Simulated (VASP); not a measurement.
Runs of VASP 6.6.1 on HBr. The structure is that of space group Cmc2_1 (No. 36), or close to it. The cells are those of the table. 

```tsv
cell	gap on the mesh (eV)	pressure (GPa)	largest force (eV/Å)
a = 4.299, b = 4.299, c = 5.895 Å, angles 90.0, 90.0, 83.3°, 4 atoms	(c)	-0.7	0.14
a = 3.889, b = 3.889, c = 5.895 Å, angles 90.0, 90.0, 83.3°, 4 atoms	(b)	2.8	1.66
a = 4.094, b = 4.094, c = 5.895 Å, angles 90.0, 90.0, 83.3°, 4 atoms	4.42	0.7	0.80
a = 4.196, b = 4.196, c = 5.333 Å, angles 90.0, 90.0, 83.3°, 4 atoms	4.77	3.7	2.43
a = 4.196, b = 4.196, c = 5.895 Å, angles 90.0, 90.0, 83.3°, 4 atoms	4.41	(a)	0.41
```

Alike in all rows: task single point; level PBEsol; potentials or basis VASP PAW PBE potentials, release 64 (H, Br); no spin polarisation; k mesh 6 × 6 × 4; cutoff (eV) 500; smearing gaussian 0.05 eV.

**Question.** Fill in the values left out.

**Answer.** (a) 0.0; (b) 4.43; (c) 4.40.

Caveats: this functional lacks dispersion, which holds the molecules together, so the pressure and a relaxed volume are unreliable; the PAW data sets were made with another functional, which shifts forces and pressure a little; the stress differs along the axes, from 0 to 6 GPa (at least some runs).

A k mesh can miss the band edges, and the runs leave out spin-orbit coupling on Br.

Time and hardware: 5 timed runs behind this (PBEsol single point; inputs of 4 atoms) took 37 to 78 s of wall time each (median 50 s), on one MPI rank of AMD EPYC (Zen 3) or Intel Xeon 8481C. Launch command: `mpirun -np 1 vasp_std > vasp.out`. The hosts were shared, so the times are rough.
